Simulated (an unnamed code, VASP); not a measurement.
B3Sb2N in VASP and in the unnamed code

```xyz
6
Lattice="-1.6983 1.6983 7.1695 1.6983 -1.6983 7.1695 1.6983 1.6983 -7.1695" Properties=species:S:1:pos:R:3 pbc="T T T"
N     0.0000    0.0000    0.0000
B     0.0000    1.6983    0.8302
B     1.6983    0.0000    3.5848
B     0.0000    1.6983    6.3393
Sb    0.0000    0.0000    9.3855
Sb    0.0000    0.0000    4.9535
```

Alike in both runs: task single point; functional PBE; k mesh 10 × 10 × 10; occupations fermi-dirac, width 0.02 eV; no spin polarisation.

```csv
,VASP,unnamed code
version,VASP 6.6.1,unnamed code
potentials or method,"VASP PAW PBE potentials, release 64 (N, B, Sb)","plane waves, PAW"
plane-wave cutoff (eV),600,420
valence electrons in the cell,24,44
```

|  | VASP | unnamed code | unnamed code less VASP |
| --- | --- | --- | --- |
| pressure (GPa) | 2.2 | 1.5 | -0.71 |
| rms of the force components (eV/Å) | 0.112 | 0.078 | -0.0336 |

VASP's potentials hold 24 valence electrons a cell and the unnamed code's 44, so a difference there can come from the potentials and not from the codes.

Spin-orbit coupling is off throughout.

Time and hardware:

|  | VASP | unnamed code |
| --- | --- | --- |
| wall time | not given | 10 s |
| run on | 1 core | 4 threads |
| processor | virtual AMD Turin | Arm Neoverse V1 |
| launch command | `mpirun -np 1 vasp_std > vasp.out` | `dft run input.yaml --threads 4 --pin off --max-ram 6451MiB --backend cpu --events-out ev --progress --plain --runs-dir out` |

Each run was timed once on a shared host, so it is rough. A time includes anything else that the run computed. The unnamed code was a development build.
